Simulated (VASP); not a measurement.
Input of a VASP 6.6.1 run:

Contents of INCAR:

```
SYSTEM = Ti2Tl
PREC = Accurate
ENCUT = 500
EDIFF = 1E-6
ISMEAR = 0
SIGMA = 0.1
LREAL = .False.
LASPH = .True.
NELM = 120
ALGO = Normal
ISIF = 2
LWAVE = .False.
LCHARG = .False.
GGA = PE
NBANDS = 26
GGA_COMPAT = .False.
```

File KPOINTS:

```
regular mesh
0
Gamma
  6 6 6
  0 0 0
```

The input POSCAR:

```
Ti2Tl
1.0
    0.0000000000      2.9471176900      2.9471176900
    2.9471176900      0.0000000000      2.9471176900
    2.9471176900      2.9471176900      0.0000000000
Ti Tl
2 1
Direct
    0.2500000000      0.2500000000      0.2500000000
    0.7500000000      0.7500000000      0.7500000000
    0.0000000000      0.0000000000      0.0000000000
```

Potentials or basis: VASP PAW PBE potentials, release 64 (Ti_sv, Tl_d).

Run with:

```console
$ cat potpaw_PBE.64/Ti_sv/POTCAR potpaw_PBE.64/Tl_d/POTCAR > POTCAR
$ mpirun -np 1 vasp_std > vasp.out
```

(1) Estimate the band gap on the k mesh.

(2) What does it give for the pressure?

Answers

(1) zero (an odd number of electrons rules out a gap without spin polarisation).

(2) 44.7 GPa.

Caveat: the cell stands under pressure; spin-orbit coupling is left out, which moves the levels of the heavy elements.

Timing: the PBE single point behind this (3 atoms in its input) took 46 s on one MPI rank of Intel Xeon 8481C. The host was shared, so the time is rough.
